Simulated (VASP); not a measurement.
# Cd2HgS3 (C2) in VASP: a series of runs

The runs below take Cd2HgS3 through single point, relaxation of cell and atoms, with PBE.

Program: VASP 6.6.1. These are calculated values, not measurements. Logs are shortened: lines on timing, memory, paths and dates and some standing lists are left out, and cuts for length are marked.

## 1. The cell of the first run

The structure is monoclinic, space group C2 (No. 5). The conventional cell has a = 7.249 Å, b = 4.111 Å, c = 9.783 Å, α = 90.00°, β = 96.94°, γ = 90.00°. Within 3.5 Å of Cd (site symmetry 1) lie 5 S at 2.56 to 3.45 Å. Hg (site symmetry 2) has 2 S at 2.38 Å within 3.1 Å. S (site symmetry 1) has 1 Hg at 2.38 Å and 2 Cd at 2.57 to 2.62 Å within 3.1 Å. S (site symmetry 2) has 4 Cd at 2.56 to 2.68 Å within 3.4 Å.

## 2. Single point, PBE

INCAR reads:

```
SYSTEM = Cd2HgS3
ALGO = Normal
EDIFF = 1E-6
ENCUT = 500
GGA = PE
GGA_COMPAT = .False.
ISIF = 2
ISMEAR = 0
LASPH = .True.
LCHARG = .False.
LREAL = .False.
LWAVE = .False.
NBANDS = 36
NELM = 120
PREC = Accurate
SIGMA = 0.1
```

KPOINTS reads:

```
k-points
0
Gamma
  6 6 2
  0 0 0
```

POSCAR reads:

```
Cd2HgS3
1.0
    3.6174635215     -2.0553521663      0.2261321402
    3.6174635215      2.0553521663      0.2261321402
    0.5743369020      0.0000000000      9.7664316296
Cd Hg S
2 1 3
Direct
   -0.0012164339      0.4032798206      0.6628878171
    0.5967201794      0.0012164339      0.3371121829
    0.3092158069      0.6907841931      0.0000000000
    0.0424632948      0.4620375721      0.1827034018
    0.5148547250      0.4851452750      0.5000000000
    0.5379624279     -0.0424632948      0.8172965982
```

Potentials or basis: VASP PAW PBE potentials, release 64 (Cd, Hg, S).

On the command line:

```console
> cat potpaw_PBE.64/Cd/POTCAR potpaw_PBE.64/Hg/POTCAR potpaw_PBE.64/S/POTCAR > POTCAR
> mpirun -np 1 vasp_std > vasp.out
```

OUTCAR:

```text
SYSTEM = Cd2HgS3
   EDIFF = 1E-6
   ENCUT = 500
   GGA = PE
   ISIF = 2
   ISMEAR = 0
   LASPH = .True.
   LREAL = .False.
   NELM = 120
   PREC = Accurate

 ion  position               nearest neighbor table
   1  0.999  0.403  0.663-   5 2.56   6 2.57   6 2.62   5 2.68
   2  0.597  0.001  0.337-   5 2.56   4 2.57   4 2.62   5 2.68
   3  0.309  0.691  0.000-   4 2.38   6 2.38
   4  0.042  0.462  0.183-   3 2.38   2 2.57   2 2.62
   5  0.515  0.485  0.500-   1 2.56   2 2.56   2 2.68   1 2.68
   6  0.538  0.958  0.817-   3 2.38   1 2.57   1 2.62

  LATTYP: Found a base centered monoclinic cell.
 ALAT       =     7.2490490616
 B/A-ratio  =     0.5670680799
 C/A-ratio  =     1.3495983481
 COS(beta)  =    -0.1208733139

  Lattice vectors:

 A1 = (  -3.6174635215,   2.0553521663,  -0.2261321402)
 A2 = (  -3.6174635215,  -2.0553521663,  -0.2261321402)
 A3 = (   0.5743369020,   0.0000000000,   9.7664316296)

Analysis of symmetry for initial positions (statically):
=====================================================================
 Subroutine PRICEL returns:
 Original cell was already a primitive cell.

 Routine SETGRP: Setting up the symmetry group for a
 base centered monoclinic supercell.

 Subroutine GETGRP returns: Found  2 space group operations
 (whereof  2 operations were pure point group operations)
 out of a pool of  4 trial point group operations.

The static configuration has the point symmetry C_2 .

Analysis of symmetry for dynamics (positions and initial velocities):
=====================================================================
 Subroutine PRICEL returns:
 Original cell was already a primitive cell.

 Routine SETGRP: Setting up the symmetry group for a
 base centered monoclinic supercell.

 Subroutine GETGRP returns: Found  2 space group operations
 (whereof  2 operations were pure point group operations)
 out of a pool of  4 trial point group operations.

The dynamic configuration has the point symmetry C_2 .

 Subroutine INISYM returns: Found  2 space group operations
 (whereof  2 operations are pure point group operations),
 and found     1 'primitive' translations

----------------------------------------------------------------------------------------

                                     Primitive cell
[... 93 lines left out ...]
   ISPIN  =      1    spin polarized calculation?
   LNONCOLLINEAR =      F non collinear calculations
   LSORBIT =      F    spin-orbit coupling
   LASPH  =      T    aspherical Exc in radial PAW
   ENCUT  =  500.0 eV  36.75 Ry    6.06 a.u.   7.60  7.60 17.84*2*pi/ulx,y,z
   NELM   =    120;   NELMIN=  2; NELMDL= -5     # of ELM steps
   EDIFF  = 0.1E-05   stopping-criterion for ELM
   LREAL  =      F    real-space projection
   EDIFFG = 0.1E-04   stopping-criterion for IOM
   NSW    =      0    number of steps for IOM
   IBRION =     -1    ionic relax: 0-MD 1-quasi-New 2-CG
   NFREE  =      0    steps in history (QN), initial steepest desc. (CG)
   ISIF   =      2    stress and relaxation
   ISYM   =      2    0-nonsym 1-usesym 2-fastsym
   POTIM  = 0.5000    time-step for ionic-motion
   TEBEG  =    0.0;   TEEND  =   0.0 temperature during run
   PSTRESS=    0.0 pullay stress
   NELECT =      54.0000    total number of electrons
   NUPDOWN=      -1.0000    fix difference up-down
   EMIN   =  10.00;   EMAX   =-10.00  energy-range for DOS
   EFERMI =   0.00;   METHOD = LEGACY
   ISMEAR =     0;   SIGMA  =   0.10  broadening in eV -4-tet -1-fermi 0-gaus
   EFERMI_NEDOS =   21; number of points for ismear=-14 and -15
   IALGO  =     38    algorithm
   IMIX   =      4    mixing-type and parameters
     AMIX     =   0.40;   BMIX     =  1.00
     AMIX_MAG =   1.60;   BMIX_MAG =  1.00
  volume/ion in A,a.u.               =      24.12       162.74
  Fermi-wavevector in a.u.,A,eV,Ry     =   1.178656  2.227337 18.901626  1.389230
  Thomas-Fermi vector in A             =   2.314981
   LORBIT       =      0    0 simple, 1 ext, 2 COOP (PROOUT), +10 PAW based schemes
   GGA     = PE    functional components
   LHFCALC =     F    Hartree Fock is set to
   AEXX    =    0.0000 exact exchange contribution
   IVDW    =     0    specifies the selected vdW correction
   LEPSILON=     F    determine dielectric tensor
   LRPA    =     F    only Hartree local field effects (RPA)
 non-spin polarized calculation
 Gauss-broadening in eV      SIGMA  =   0.10
  energy-cutoff  :      500.00
  volume of cell :      144.70
 maximum number of plane-waves:      3697
   NGX = 15   NGY = 15   NGZ = 35

 number of electron      54.0000001 magnetization

 Free energy of the ion-electron system (eV)
  ---------------------------------------------------
  ext. energy  EPLUGINS =         0.00000000
  ---------------------------------------------------
  free energy    TOTEN  =       -16.40854703 eV

  energy without entropy =      -16.40854703  energy(sigma->0) =      -16.40854703

 E-fermi :   2.1031     XC(G=0):  -9.5333

 val. band max:        1.6830931541   @ k =  -0.0000  -0.0000   0.5000
 cond. band min:       2.7530150390   @ k =   0.0000   0.0000   0.0000
 fundamental gap:      1.0699218849
 Fermi energy:         2.1031328957

 k-point     1 :       0.0000    0.0000    0.0000
  band No.  band energies     occupation
      1     -10.9231      2.00000
      2     -10.2084      2.00000
      3     -10.0615      2.00000
      4      -6.0867      2.00000
      5      -5.8928      2.00000
      6      -5.8733      2.00000
[... 925 lines left out ...]
     35       8.6204      0.00000
     36       9.0400      0.00000

 [... further k-points ...]
[... 5 lines left out ...]
  --------------------------------------------------------------------------------------
  -------------------------------------------------------------------------------------
  Total        0.3758329      0.2250250      0.3896604      0.0000000      0.0000000     -0.2015489
  in kB        4.1614871      2.4916352      4.3145951      0.0000000      0.0000000     -2.2316916
  external PRESSURE =       3.6559058 kB  Pullay stress =       0.0000000 kB

 VOLUME and BASIS-vectors are now :
 -----------------------------------------------------------------------------
  energy-cutoff  :      500.00
  volume of cell :      144.70
      direct lattice vectors                 reciprocal lattice vectors
     3.617463521 -2.055352166  0.226132140     0.138728376 -0.243267314 -0.008158233
     3.617463521  2.055352166  0.226132140     0.138728376  0.243267314 -0.008158233
     0.574336902  0.000000000  9.766431630    -0.006424239  0.000000000  0.102769334

 POSITION                                       TOTAL-FORCE (eV/Angst)
 -----------------------------------------------------------------------------------
      5.45263     -1.22397      6.79110        -0.001335     -0.000697     -0.000469
      2.35663     -1.22397      3.42760         0.001335     -0.000697      0.000469
      3.61746      0.78426      0.22613        -0.000000      0.004138      0.000000
      1.92995      0.86237      1.89844        -0.075207     -0.006734      0.028151
      3.90463     -0.06106      5.10935        -0.000000      0.010723      0.000000
      5.87932      0.86237      8.32025         0.075207     -0.006734     -0.028151
 -----------------------------------------------------------------------------------
    total drift:                               -0.000000      0.000383      0.000000

  FREE ENERGIE OF THE ION-ELECTRON SYSTEM (eV)
  ---------------------------------------------------
  free  energy   TOTEN  =       -16.4085470274 eV

  energy  without entropy=      -16.4085470274  energy(sigma->0) =      -16.40854703
```

OSZICAR:

```text
N       E                     dE             d eps       ncg     rms          rms(c)
DAV:   1     0.378118423498E+03    0.37812E+03   -0.25529E+04  1872   0.134E+03
DAV:   2     0.559360899672E+01   -0.37252E+03   -0.36014E+03  2044   0.338E+02
DAV:   3    -0.179279749249E+02   -0.23522E+02   -0.23343E+02  2212   0.832E+01
DAV:   4    -0.182146359946E+02   -0.28666E+00   -0.28626E+00  2104   0.888E+00
DAV:   5    -0.182187961335E+02   -0.41601E-02   -0.41599E-02  2200   0.111E+00    0.138E+01
DAV:   6    -0.164318242378E+02    0.17870E+01   -0.36670E+00  2404   0.174E+01    0.109E+01
DAV:   7    -0.164246521042E+02    0.71721E-02   -0.14186E+00  2092   0.537E+00    0.501E+00
DAV:   8    -0.164120559287E+02    0.12596E-01   -0.18655E-01  1984   0.353E+00    0.712E-01
DAV:   9    -0.164083236807E+02    0.37322E-02   -0.30397E-02  2148   0.168E+00    0.200E-01
DAV:  10    -0.164084224708E+02   -0.98790E-04   -0.18567E-03  2076   0.275E-01    0.152E-01
DAV:  11    -0.164084732842E+02   -0.50813E-04   -0.21312E-04  2164   0.844E-02    0.875E-02
DAV:  12    -0.164085513607E+02   -0.78077E-04   -0.16475E-04  1952   0.997E-02    0.400E-02
DAV:  13    -0.164085486643E+02    0.26964E-05   -0.17813E-05  2272   0.331E-02    0.256E-02
DAV:  14    -0.164085472120E+02    0.14523E-05   -0.39900E-06  1788   0.116E-02    0.116E-02
DAV:  15    -0.164085470274E+02    0.18457E-06   -0.16208E-06  1164   0.741E-03
   1 F= -.16408547E+02 E0= -.16408547E+02  d E =-.175033E-10
```

stdout:

```text
POSCAR found type information on POSCAR CdHgS
 POSCAR found :  3 types and       6 ions
 scaLAPACK will be used
 LDA part: xc-table for (Slater+PW92), standard interpolation
 POSCAR, INCAR and KPOINTS ok, starting setup
 FFT: planning ... GRIDC
 FFT: planning ... GRID_SOFT
 FFT: planning ... GRID
 WAVECAR not read
 entering main loop
```

It took 1.9 min on 1 thread of Intel Xeon 8259CL, shared host; peak memory 0.31 GiB.

Results:

```
Free energy            : -16.4085 eV
Pressure               : 0.4 GPa
Largest force          : 0.081 eV/Å
Band gap on the k mesh : 1.07 eV (least direct gap 1.11 eV)
```

Forces on the atoms (eV/Å):
```
Cd  -0.001 -0.001  0.000
Cd   0.001 -0.001  0.000
Hg   0.000  0.004  0.000
S   -0.075 -0.007  0.028
S    0.000  0.011  0.000
S    0.075 -0.007 -0.028
```

Caveat: spin-orbit coupling is left out, which moves the levels of the heavy elements. A k mesh can miss the band edges.

## 3. Single point, PBE

This run uses another cell than the first one, of 24.31 Å³/atom.

INCAR reads:

```
SYSTEM = Cd2HgS3
ALGO = Normal
EDIFF = 1E-6
ENCUT = 500
GGA = PE
GGA_COMPAT = .FALSE.
ISIF = 2
ISMEAR = 0
LASPH = .TRUE.
LCHARG = .TRUE.
LELF = .TRUE.
LREAL = .FALSE.
LVHAR = .TRUE.
LWAVE = .FALSE.
NBANDS = 36
NELM = 120
PREC = Accurate
SIGMA = 0.1
```

KPOINTS reads:

```
k-points
0
G
  6 6 2
  0 0 0
```

POSCAR reads:

```
Cd2HgS3
1.0
    3.6775009200     -2.1232061400      0.0000000000
    3.6775009200      2.1232061400      0.0000000000
    0.0000000000      0.0000000000      9.3402224200
Cd Hg S
2 1 3
Direct
    0.0000000000      0.2415500000      0.6666666700
    0.7584500000      0.0000000000      0.3333333300
    0.2415500000      0.7584500000      0.0000000000
    0.0000000000      0.5434880300      0.1666666700
    0.5434880300      0.4565119700      0.5000000000
    0.4565119700      0.0000000000      0.8333333300
```

Potentials or basis: VASP PAW PBE potentials, release 64 (Cd, Hg, S).

On the command line:

```console
> cat potpaw_PBE.64/Cd/POTCAR potpaw_PBE.64/Hg/POTCAR potpaw_PBE.64/S/POTCAR > POTCAR
> mpirun -np 1 vasp_std > vasp.out
```

It took 1.7 min on 1 thread of Intel Xeon 8259CL, shared host; peak memory 0.32 GiB.

Results (log left out):

```
Free energy            : -15.3859 eV
Pressure               : 7.5 GPa
Largest force          : 1.696 eV/Å
Band gap on the k mesh : 1.98 eV (least direct gap 2.02 eV)
```

Forces in eV/Å, atoms in the order of the input:
```
Cd   0.218  0.150  0.019
Cd  -0.218  0.150 -0.019
Hg   0.000 -0.118  0.000
S   -1.219 -0.939  0.029
S    0.000  1.696  0.000
S    1.219 -0.939 -0.029
```

Stress tensor (GPa, compression positive):
```
 5.63  0.00  1.26
 0.00  5.95  0.00
 1.26  0.00 11.02
```

Levels at points of the mesh, in eV from the valence-band top:
| k point | band 25 | band 26 | band 27 | band 28 | band 29 | band 30 |
| --- | --- | --- | --- | --- | --- | --- |
| (0.00, 0.00, 0.00) | -0.26 | -0.08 | -0.04 | 1.98 | 3.52 | 3.60 |
| (0.50, 0.00, 0.00) | -0.89 | -0.72 | -0.46 | 2.54 | 3.54 | 3.72 |
| (0.50, 0.50, 0.00) | -1.05 | -0.76 | -0.39 | 2.32 | 3.37 | 3.85 |
| (0.00, 0.00, 0.50) | -0.20 | -0.05 | 0.00 | 2.88 | 3.08 | 3.08 |
| (0.50, 0.00, 0.50) | -1.39 | -0.63 | -0.45 | 2.83 | 3.19 | 3.74 |
| (0.50, 0.50, 0.50) | -1.45 | -0.44 | -0.39 | 2.95 | 3.11 | 3.46 |

Caveat: the stress differs along the axes, from 6 to 11 GPa; spin-orbit coupling is left out, which moves the levels of the heavy elements; forces of over 1 eV/Å act on the atoms, so gaps and moduli don't describe the material at rest.

## 4. Relaxation of cell and atoms, PBE

This run uses another cell than the first one, of 24.31 Å³/atom.

INCAR reads:

```
ALGO = Normal
EDIFF = 1E-7
EDIFFG = -0.04
ENCUT = 500
GGA = PE
GGA_COMPAT = F
IBRION = 2
ISIF = 3
ISMEAR = 0
LASPH = T
LCHARG = F
LREAL = F
LWAVE = F
NELM = 120
NELMIN = 4
NSW = 90
PREC = Accurate
SIGMA = 0.1
```

KPOINTS reads:

```
k-points
0
Gamma
  6 6 2
```

POSCAR is that of step 3.

On the command line:

```console
> cat potpaw_PBE.64/Cd/POTCAR potpaw_PBE.64/Hg/POTCAR potpaw_PBE.64/S/POTCAR > POTCAR
> mpirun -np 1 vasp_std > vasp.out
```

Wall time 33 min (1 thread of Intel Xeon 8259CL, shared host); peak memory 0.35 GiB.

Results (log left out):

- Free energy: -16.4081 eV
- Relaxed volume: 24.06 Å³/atom
- Relaxed cell: a = 4.170 Å, b = 4.170 Å, c = 9.735 Å, α = 84.21°, β = 84.21°, γ = 59.16°
- Space group after relaxing (to 0.1 Å): C2 (No. 5)
- Energy gained by relaxing: 170.4 meV/atom
- Ionic steps: 34
- Pressure after relaxing: 0.2 GPa
- Largest force after relaxing: 0.018 eV/Å
- Band gap on the k mesh: 1.06 eV (least direct gap 1.10 eV)

Forces on the atoms (eV/Å):
```
Cd   0.010 -0.005 -0.006
Cd  -0.010 -0.005  0.006
Hg   0.000 -0.018  0.000
S    0.014  0.005 -0.006
S    0.000  0.018  0.000
S   -0.014  0.005  0.006
```

Stress tensor (GPa, compression positive):
```
 0.11  0.00 -0.10
 0.00  0.10  0.00
-0.10  0.00  0.26
```

The path:
```tsv
step	energy change (eV)	largest force (eV/Å)	pressure (GPa)	volume (Å³)
1	0.0000	1.6955	7.53	145.86
2	-0.2964	0.5867	-3.87	171.24
3	-0.4585	0.2159	-0.53	160.72
4	-0.4584	0.2275	-0.41	160.41
5	-0.4859	0.2995	-0.32	159.16
6	-0.5301	0.7507	0.16	155.34
7	-0.5442	0.7135	0.09	154.95
8	-0.5837	0.6064	-0.10	153.76
9	-0.6493	0.4230	-0.40	151.35
10	-0.7150	0.5128	-0.61	146.34
11	-0.7572	0.4192	-0.11	143.77
12	-0.7824	0.2228	2.19	136.26
13	-0.7937	0.2865	1.13	139.21
14	-0.8435	0.2450	0.68	140.23
15	-0.9003	0.3201	-0.20	142.84
16	-0.9292	0.2303	0.03	142.66
17	-0.9423	0.3185	0.37	142.40
18	-0.9597	0.1958	0.08	143.86
19	-0.9661	0.2289	-0.21	145.44
20	-0.9794	0.1565	-0.16	145.48
21	-0.9824	0.1445	-0.11	145.50
22	-0.9868	0.1343	0.35	144.86
23	-0.9869	0.1226	0.31	144.91
24	-0.9914	0.0978	0.03	145.63
25	-0.9932	0.1028	-0.32	146.52
26	-0.9976	0.0858	-0.15	146.01
27	-1.0004	0.0765	0.17	145.12
28	-1.0061	0.0691	0.12	145.21
29	-1.0157	0.0821	-0.05	145.50
30	-1.0165	0.0967	-0.12	145.60
31	-1.0207	0.0850	-0.06	144.91
32	-1.0207	0.0918	-0.05	144.87
33	-1.0219	0.0214	0.26	144.16
34	-1.0223	0.0182	0.16	144.38
```

Final structure:
```yaml
crystal:
  lattice:
    - [3.62090, -2.05861, 0.20283]
    - [3.62090, 2.05861, 0.20283]
    - [0.58665, 0.00000, 9.71761]
  atoms:
    - { symbol: Cd, position: [0.00072, 0.40523, 0.66360] }
    - { symbol: Cd, position: [0.59477, 0.99928, 0.33640] }
    - { symbol: Hg, position: [0.30635, 0.69365, 0.00000] }
    - { symbol: S, position: [0.03910, 0.45793, 0.18142] }
    - { symbol: S, position: [0.51699, 0.48301, 0.50000] }
    - { symbol: S, position: [0.54207, 0.96090, 0.81858] }
```

Levels at points of the mesh, in eV from the valence-band top:
| k point | band 25 | band 26 | band 27 | band 28 | band 29 | band 30 |
| --- | --- | --- | --- | --- | --- | --- |
| (0.00, 0.00, 0.00) | -0.39 | -0.28 | -0.05 | 1.06 | 3.26 | 3.59 |
| (0.50, 0.00, 0.00) | -1.23 | -0.95 | -0.68 | 2.24 | 3.15 | 3.51 |
| (0.50, 0.50, 0.00) | -1.27 | -0.70 | -0.41 | 1.98 | 3.01 | 3.33 |
| (0.00, 0.00, 0.50) | -0.35 | -0.23 | 0.00 | 2.05 | 2.55 | 3.50 |
| (0.50, 0.00, 0.50) | -1.28 | -0.72 | -0.68 | 2.29 | 3.01 | 3.45 |
| (0.50, 0.50, 0.50) | -1.09 | -0.72 | -0.57 | 2.13 | 2.71 | 4.09 |

Caveat: spin-orbit coupling is left out, which moves the levels of the heavy elements.

## 5. Overview

```csv
task,cell,gap on the mesh (eV),pressure (GPa),largest force (eV/Å)
single point,"a = 4.167, b = 4.167, c = 9.783 Å, angles 84.0, 84.0, 59.1°, 6 atoms, atomic positions A",1.07,0.4,0.08
single point,"a = 4.246, b = 4.246, c = 9.340 Å, angles 90.0, 90.0, 60.0°, 6 atoms, atomic positions B",1.98,7.5,1.70
relaxation of cell and atoms,"relaxed from a = 4.246, b = 4.246, c = 9.340 Å, angles 90.0, 90.0, 60.0°, 6 atoms, atomic positions B",1.06,0.2,0.02
```

Alike in all rows: level PBE; potentials or basis VASP PAW PBE potentials, release 64 (Cd, Hg, S); no spin polarisation; k mesh 6 × 6 × 2; cutoff (eV) 500; smearing gaussian 0.1 eV.

Caveats: spin-orbit coupling is left out, which moves the levels of the heavy elements; the stress differs along the axes, from 6 to 11 GPa (at least some runs); forces of over 1 eV/Å act on the atoms, so gaps and moduli don't describe the material at rest (at least some runs).

Absolute energies hang on the potentials; compare differences alone.
